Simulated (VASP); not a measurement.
A run of VASP 6.6.1:

INCAR

```
ALGO     = Normal         # electronic algorithm
DIPOL    = 0.5 0.5 0.307
EDIFF    = 1E-6           # SCF threshold, eV
ENCUT    = 520            # plane-wave cutoff, eV
GGA      = PE             # functional
IDIPOL   = 3            
ISIF     = 2              # what is computed and relaxed
ISMEAR   = -1             # smearing method
LASPH    = True           # aspherical terms in the spheres
LCHARG   = False          # write CHGCAR
LDIPOL   = True         
LREAL    = False          # projectors in reciprocal space
LWAVE    = False          # write WAVECAR
NBANDS   = 18             # bands
NELM     = 60             # most SCF steps
PREC     = Accurate       # precision mode
SIGMA    = 0.02           # smearing width, eV
```

Contents of KPOINTS:

```
k-points
0
Gamma
  12 12 1
```

File POSCAR:

```
PtSeO
1.0
    3.4379092311     -0.0515686385      0.0000000000
   -1.7636143665      3.0031010492      0.0000000000
    0.0000000000      0.0000000000     29.2963762120
Pt O Se
1 1 1
Direct
   -0.0020011164      0.0000654306      0.3114576785
    0.3296737418      0.6664372595      0.3434831401
    0.6723273746      0.3334973099      0.2666748722
```

Potentials or basis: VASP PAW PBE potentials, release 64 (Pt, O, Se).

Launch:

```sh
$ cat potpaw_PBE.64/Pt/POTCAR potpaw_PBE.64/O/POTCAR potpaw_PBE.64/Se/POTCAR > POTCAR
$ mpirun -np 1 vasp_std > vasp.out
```

Hardware: 1 thread of Intel(R) Xeon(R) 6975P-C (Granite Rapids) (shared host).

Question: How long does it take, and how much memory?

Answer: Run time: 5.9 min on 1 thread of Intel(R) Xeon(R) 6975P-C (Granite Rapids), on a shared host, peak memory 0.77 GiB. Counts: scf iterations 24, k points 74.
